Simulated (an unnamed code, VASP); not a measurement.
## One calculation of Hf, two programs

```
Hf
1.0
     3.11840    0.00000    0.00000
    -1.55920    2.70061    0.00000
     0.00000    0.00000    4.94755
Hf
2
Direct
  0.33333 0.66667 0.25000
  0.66667 0.33333 0.75000
```

Alike in both runs: task single point; functional LDA; k mesh 12 × 12 × 7; occupations fermi-dirac, width 0.1 eV; no spin polarisation.

```csv
,VASP,unnamed code
version,VASP 6.6.1,unnamed code
potentials or method,"VASP PAW LDA potentials, release 64 (Hf_pv), cutoff 520 eV","plane waves (800 eV) with PAW, scalar-relativistic"
valence electrons in the cell,20,52
```

```csv
,VASP,unnamed code,unnamed code less VASP
pressure (GPa),0.1,0.0,-0.09
"traceless stress, the component that is largest in VASP (GPa)",0.05,0.08,+0.025
```

LDA's correlation is that of Perdew and Zunger in VASP and of Perdew and Wang (1992) in the unnamed code. VASP's potentials hold 20 valence electrons a cell and the unnamed code's 52, so a difference there can come from the potentials and not from the codes.

Spin-orbit coupling is off throughout.

Run times:

- unnamed code: 4.3 s of wall time on 2 threads of an Arm Neoverse V2, started by `dft run input.yaml --threads 2 --pin off --max-ram 5120MiB --backend cpu --events-out ev --progress --plain --runs-dir out`.

Each run was timed once on a host shared with other jobs, which can slow it. A time includes anything else that the run computed. The unnamed code was a development build. These times show the scale of the cost.
